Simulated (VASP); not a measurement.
The system is K2HfSe3.

```xyz
6
Lattice="4.7742 0.0000 0.0000 0.0000 4.7742 0.0000 0.0000 0.0000 9.0982" Properties=species:S:1:pos:R:3 pbc="T T T"
K     2.3871    2.3871    4.5491
K     0.0000    0.0000    0.0000
Hf    2.3871    2.3871    0.0000
Se    0.0000    0.0000    6.8652
Se    0.0000    0.0000    2.2330
Se    0.0000    0.0000    4.5491
```

The cell was generated, and may not be a known phase.

* Program: VASP 6.6.1
* Task: relaxation of cell and atoms
* Functional: PBE
* Potentials or basis: VASP PAW PBE potentials, release 64 (K_sv, Hf_pv, Se)
* Cutoff: 600 eV
* k mesh: 4 × 4 × 2
* Occupations: gaussian, width 0.1 eV
* Spin: no spin polarisation

At the start: pressure 7.9 GPa; volume 34.56 Å³/atom.

Task: How do energy, volume and symmetry change on relaxing?

Result: Over 8 steps the energy falls by 501.8 meV/atom and the volume is 38.18 Å³/atom (+10.5 %); space group P4/mmm (No. 123, to 0.1 Å) before and after.

The path:
```
step  energy change (eV)  largest force (eV/Å)  pressure (GPa)  volume (Å³)
   1              0.0000                2.7941            7.90       207.38
   2             -2.4476                0.7102           -2.32       256.42
   3             -2.8832                0.9809           -0.66       238.92
   4             -2.8852                0.9547           -0.81       239.94
   5             -2.9739                0.5303           -0.40       234.39
   6             -3.0071                0.0091            0.18       228.58
   7             -3.0106                0.0062           -0.05       229.26
   8             -3.0110                0.0062            0.01       229.09
```

Final structure:
```
CELL_PARAMETERS angstrom
4.61667 0.00000 0.00000
0.00000 4.61667 0.00000
0.00000 0.00000 10.74852
ATOMIC_POSITIONS crystal
K 0.50000 0.50000 0.50000
K 0.00000 0.00000 0.00000
Hf 0.50000 0.50000 0.00000
Se 0.00000 0.00000 0.73452
Se 0.00000 0.00000 0.26548
Se 0.00000 0.00000 0.50000
```

Caveat: a cell axis changed by over 15 % at a fixed basis, so the end point is rough.

The PBE cell relaxation behind this (6 atoms in its input) took 5.7 min on one MPI rank of Intel Xeon 6975P-C (Granite Rapids). Launch command: `mpirun -np 1 vasp_std > vasp.out`. The host was shared with other jobs, which can slow a run.
